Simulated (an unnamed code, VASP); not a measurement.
**One calculation of Mg, two programs**

Contents of INCAR:

```
SYSTEM = Mg
  PREC = Accurate
  ENCUT = 840
  EDIFF = 1E-7
  ISMEAR = -1
  SIGMA = 0.1
  LREAL = .False.
  LASPH = .True.
  NELM = 120
  ALGO = Normal
  ISIF = 3
  LWAVE = .False.
  LCHARG = .False.
  GGA = CA
  IBRION = 2
  NSW = 80
  EDIFFG = -0.01
  GGA_COMPAT = .False.
  NELMIN = 4
```

The input KPOINTS:

```
regular mesh
0
Gamma
  9 9 9
  0 0 0
```

POSCAR

```
Mg
1.0
    0.0000000000      3.1538244874      3.1538244874
    3.1538244874      0.0000000000      3.1538244874
    3.1538244874      3.1538244874      0.0000000000
Mg
2
Direct
    0.1250000000      0.1250000000      0.1250000000
    0.8750000000      0.8750000000      0.8750000000
```

Input for the unnamed code:

```yaml
crystal:
  lattice:
    - [0.0, 3.1538244874, 3.1538244874]
    - [3.1538244874, 0.0, 3.1538244874]
    - [3.1538244874, 3.1538244874, 0.0]
  atoms:
    - { symbol: Mg, position: [0.125, 0.125, 0.125] }
    - { symbol: Mg, position: [0.875, 0.875, 0.875] }
hamiltonian:
  xc: lda
  pseudopotentials:
    kind: paw
    paw:
      Mg: "pseudopotentials/Mg.paw"
basis:
  ecutwfc: 420
  fft_grid_basis: typed
kpoints:
  mp_grid: { grid: [9, 9, 9], shift: [0, 0, 0] }
magnetization:
  spin_polarized: false
scf:
  occupations: { method: fermi_dirac, width: 0.1 }
relax:
  max_steps: 60
  f_tol: 0.01
  cell: {}
```

Alike in both runs: task relaxation of cell and atoms; functional LDA; k mesh 9 × 9 × 9; occupations fermi-dirac, width 0.1 eV; no spin polarisation.

|  | VASP | unnamed code |
| --- | --- | --- |
| version | VASP 6.6.1 | unnamed code |
| potentials or method | VASP PAW LDA potentials, release 64 (Mg_sv), cutoff 840 eV | plane waves (420 eV) with PAW, scalar-relativistic |
| valence electrons in the cell | 20 | 20 |

|  | VASP | unnamed code | unnamed code less VASP |
| --- | --- | --- | --- |
| relaxed volume (Å³/atom) | 36.41 | 37.48 | +1.071 |
| relaxed length of the cell vector where the two differ most in proportion (Å) | 4.687 | 4.733 | +0.0455 |

The unnamed code warns that its potentials were made for another functional, while VASP's fit it. LDA's correlation is that of Perdew and Zunger in VASP and of Perdew and Wang (1992) in the unnamed code.

Noted on VASP's run: the volume moved by over 15 %.

Run times:

|  | unnamed code | VASP |
| --- | --- | --- |
| wall time | 2.2 s | not given |
| run on | 2 threads | 1 core |
| processor | Intel Xeon Platinum 8559C (Emerald Rapids) | Intel Xeon Platinum 8488C (Sapphire Rapids) |
| launch command | `dft run input.yaml --threads 2 --pin off --max-ram 5120MiB --backend cpu --events-out ev --progress --plain --runs-dir out` | `mpirun -np 1 vasp_std > vasp.out` |

Each time is that of a single run on a shared host, so it is rough. The unnamed code's time covers its whole relaxation, of 5 steps. The unnamed code was a development build. These times show the scale of the cost.
